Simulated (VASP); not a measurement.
# Be16CO in VASP: a series of runs, part 2 of 2

VASP 6.6.1.

### 6 Single point, PBE

INCAR reads:

```
PREC = Accurate ; ENCUT = 1000
EDIFF = 1E-6 ; ISMEAR = 0
SIGMA = 0.1 ; LREAL = Auto
LASPH = T ; NELM = 120
ALGO = Normal ; ISIF = 2
LWAVE = F ; LCHARG = F
LDIPOL = T ; IDIPOL = 3
DIPOL = 0.5 0.5 0.313 ; GGA = PE
NBANDS = 36 ; GGA_COMPAT = F
NELMDL = -8
```

KPOINTS reads:

```
Automatic mesh
0
Gamma
  6 6 1
```

POSCAR reads:

```
Be16CO
1.0
    4.5254381410      0.0000000000      0.0000000000
   -2.2627190705      3.9191443934      0.0000000000
    0.0000000000      0.0000000000     23.4761687145
Be C O
16 1 1
Direct
    0.3333333333      0.1666666667      0.1703855535
    0.3333333333      0.6666666667      0.1703855535
    0.8333333333      0.1666666667      0.1703855535
    0.8333333333      0.6666666667      0.1703855535
    0.1666666667      0.3333333333      0.2463521558
    0.1666666667      0.8333333333      0.2463521558
    0.6666666667      0.3333333333      0.2463521558
    0.6666666667      0.8333333333      0.2463521558
    0.3333333333      0.1666666667      0.3241941575
    0.3333333333      0.6666666667      0.3241941575
    0.8333333333      0.1666666667      0.3241941575
    0.8333333333      0.6666666667      0.3241941575
    0.1666666667      0.3333333333      0.4036505628
    0.1666666667      0.8333333333      0.4036505628
    0.6666666667      0.3333333333      0.4036505628
    0.6666666667      0.8333333333      0.4036505628
    0.1666666667      0.3333333333      0.5088636421
    0.2713124495      0.2286875505      0.5438030684
```

Potentials or basis: VASP PAW PBE potentials, release 64 (Be, C_h, O_h).

Launch:

```sh
> cat potpaw_PBE.64/Be/POTCAR potpaw_PBE.64/C_h/POTCAR potpaw_PBE.64/O_h/POTCAR > POTCAR
> mpirun -np 1 vasp_std > vasp.out
```

OUTCAR:

```text
PREC = Accurate
   ENCUT = 1000
   EDIFF = 1E-6
   ISMEAR = 0
   LREAL = Auto
   LASPH = T
   NELM = 120
   ISIF = 2
   GGA = PE
   NELMDL = -8

 ion  position               nearest neighbor table
   1  0.333  0.167  0.170-   5 2.21   7 2.21   6 2.21   3 2.26   3 2.26   2 2.26   2 2.26   4 2.26
                             4 2.26
   2  0.333  0.667  0.170-   6 2.21   8 2.21   5 2.21   4 2.26   4 2.26   3 2.26   1 2.26   1 2.26
                             3 2.26
   3  0.833  0.167  0.170-   7 2.21   5 2.21   8 2.21   1 2.26   1 2.26   2 2.26   4 2.26   4 2.26
                             2 2.26
   4  0.833  0.667  0.170-   8 2.21   6 2.21   7 2.21   2 2.26   2 2.26   1 2.26   3 2.26   3 2.26
                             1 2.26
   5  0.167  0.333  0.246-   1 2.21   3 2.21   2 2.21   9 2.25  11 2.25  10 2.25   7 2.26   7 2.26
                             6 2.26   6 2.26   8 2.26   8 2.26
   6  0.167  0.833  0.246-   2 2.21   4 2.21   1 2.21  10 2.25  12 2.25   9 2.25   8 2.26   8 2.26
                             7 2.26   5 2.26   5 2.26   7 2.26
   7  0.667  0.333  0.246-   3 2.21   1 2.21   4 2.21  11 2.25   9 2.25  12 2.25   5 2.26   5 2.26
                             6 2.26   8 2.26   8 2.26   6 2.26
   8  0.667  0.833  0.246-   4 2.21   2 2.21   3 2.21  12 2.25  10 2.25  11 2.25   6 2.26   6 2.26
                             5 2.26   7 2.26   7 2.26   5 2.26
   9  0.333  0.167  0.324-   5 2.25   7 2.25   6 2.25  11 2.26  11 2.26  12 2.26  10 2.26  10 2.26
                            12 2.26  13 2.28  15 2.28  14 2.28
  10  0.333  0.667  0.324-   6 2.25   8 2.25   5 2.25  12 2.26  12 2.26   9 2.26   9 2.26  11 2.26
                            11 2.26  14 2.28  16 2.28  13 2.28
  11  0.833  0.167  0.324-   7 2.25   5 2.25   8 2.25   9 2.26   9 2.26  12 2.26  12 2.26  10 2.26
                            10 2.26  15 2.28  13 2.28  16 2.28
  12  0.833  0.667  0.324-   8 2.25   6 2.25   7 2.25  10 2.26  10 2.26  11 2.26  11 2.26   9 2.26
                             9 2.26  16 2.28  14 2.28  15 2.28
  13  0.167  0.333  0.404-  15 2.26  15 2.26  16 2.26  14 2.26  14 2.26  16 2.26   9 2.28  11 2.28
                            10 2.28
  14  0.167  0.833  0.404-  16 2.26  16 2.26  13 2.26  13 2.26  15 2.26  15 2.26  10 2.28  12 2.28
                             9 2.28
  15  0.667  0.333  0.404-  13 2.26  13 2.26  16 2.26  16 2.26  14 2.26  14 2.26  11 2.28   9 2.28
                            12 2.28
[... 204 lines left out ...]

 dipolmoment           0.000000      0.000000     -0.016134 electrons x Angstroem

 Free energy of the ion-electron system (eV)
  ---------------------------------------------------
  ext. energy  EPLUGINS =         0.00000000
  ---------------------------------------------------
  free energy    TOTEN  =       -70.97332625 eV

  energy without entropy =      -70.92478960  energy(sigma->0) =      -70.94905792

 E-fermi :  -1.2503     XC(G=0):  -4.7408

 val. band max:       -1.2534076926   @ k =   0.3333   0.0000   0.0000
 cond. band min:      -1.2288117202   @ k =   0.5000   0.0000   0.0000
 fundamental gap:      0.0245959725
 Fermi energy:        -1.2502616125

 k-point     1 :       0.0000    0.0000    0.0000
  band No.  band energies     occupation
      1     -24.9965      2.00000
      2     -11.2828      2.00000
      3     -10.3032      2.00000
      4      -9.8912      2.00000
      5      -8.0148      2.00000
      6      -7.6338      2.00000
[... 457 lines left out ...]
     32       4.3319      0.00000
     33       4.4901      0.00000
 [bands above 33 left out]

------------------------ aborting loop because EDIFF is reached ----------------------------------------

 vacuum level on the upper side and lower side of the slab       (xc-potential included)        -0.199        -0.021

  FORCE on cell =-STRESS in cart. coord.  units (eV):
  Direction    XX          YY          ZZ          XY          YZ          ZX
  --------------------------------------------------------------------------------------
  -------------------------------------------------------------------------------------
  Total       -7.4703998     -6.8457253      0.0726602      0.5409840      0.4158471     -0.7202687
  in kB      -28.7458602    -26.3421327      0.2795943      2.0816891      1.6001664     -2.7715708
  external PRESSURE =     -18.2694662 kB  Pullay stress =       0.0000000 kB

 VOLUME and BASIS-vectors are now :
 -----------------------------------------------------------------------------
  energy-cutoff  :     1000.00
  volume of cell :      416.37
      direct lattice vectors                 reciprocal lattice vectors
     4.525438141  0.000000000  0.000000000     0.220973079  0.127578867  0.000000000
    -2.262719071  3.919144393  0.000000000     0.000000000  0.255157733  0.000000000
     0.000000000  0.000000000 23.476168715     0.000000000  0.000000000  0.042596388

 POSITION                                       TOTAL-FORCE (eV/Angst)
 -----------------------------------------------------------------------------------
      1.13136      0.65319      4.00000        -0.020308      0.011725     -0.217518
     -0.00000      2.61276      4.00000        -0.004141     -0.016382     -0.182123
      3.39408      0.65319      4.00000         0.012117      0.011778     -0.182123
      2.26272      2.61276      4.00000         0.013370     -0.007719     -0.216535
      0.00000      1.30638      5.78340         0.005005     -0.002890      0.337922
     -1.13136      3.26595      5.78340        -0.001932      0.005703      0.254027
[... 10 lines left out ...]
      0.00000      1.30638     11.94617         1.292411     -0.746174      1.377729
      0.71035      0.89626     12.76641        -1.188467      0.686162     -1.196916
 -----------------------------------------------------------------------------------
    total drift:                                0.000616     -0.000355     -0.040298

  FREE ENERGIE OF THE ION-ELECTRON SYSTEM (eV)
  ---------------------------------------------------
  free  energy   TOTEN  =       -70.9733262482 eV

  energy  without entropy=      -70.9247895961  energy(sigma->0) =      -70.94905792

 vacuum level on the upper side and lower side of the slab         3.875         4.044
```

stdout:

```text
POSCAR found type information on POSCAR BeC O
 POSCAR found :  3 types and      18 ions
 scaLAPACK will be used
 LDA part: xc-table for (Slater+PW92), standard interpolation
 POSCAR, INCAR and KPOINTS ok, starting setup
 FFT: planning ... GRIDC
 FFT: planning ... GRID_SOFT
 FFT: planning ... GRID
 WAVECAR not read
 entering main loop
```

It took 35 min on 1 thread of Intel Xeon Platinum 8375C at 2.90GHz (Ice Lake), shared host; peak memory 1.2 GiB.

What came out:

```
Free energy            : -70.9733 eV
Largest force          : 2.031 eV/Å
Band gap on the k mesh : zero (bands 21 and 22 overlap by 2.09 eV)
```

Forces in eV/Å, atoms in the order of the input:
```
Be  -0.020  0.012 -0.218
Be  -0.004 -0.016 -0.182
Be   0.012  0.012 -0.182
Be   0.013 -0.008 -0.217
Be   0.005 -0.003  0.338
Be  -0.002  0.006  0.254
Be  -0.006 -0.001  0.254
Be   0.000  0.000  0.208
Be   0.102 -0.059 -0.096
Be   0.008  0.100  0.040
Be  -0.082 -0.057  0.040
Be  -0.026  0.015 -0.136
Be   0.027 -0.015  0.523
Be  -0.035  0.148 -0.284
Be  -0.146 -0.044 -0.284
Be   0.050 -0.029 -0.239
C    1.292 -0.746  1.378
O   -1.188  0.686 -1.197
```

### 7 Overview

| cell | gap on the mesh (eV) | largest force (eV/Å) |
| --- | --- | --- |
| as given, atomic positions A | none | 1.78 |
| as given, atomic positions B | none | 1.79 |
| as given, atomic positions C | none | 1.59 |
| as given, atomic positions D | none | 2.08 |
| as given, atomic positions E | none | 2.03 |

Alike in all rows: task single point; level PBE; potentials or basis VASP PAW PBE potentials, release 64 (Be, C_h, O_h); no spin polarisation; k mesh 6 × 6 × 1; cutoff (eV) 1000; smearing gaussian 0.1 eV.

Total energies depend on the potentials used, so only differences within one code and one set of settings carry meaning.

The gap in the log of VASP goes by the Fermi energy; the results here count the filled bands.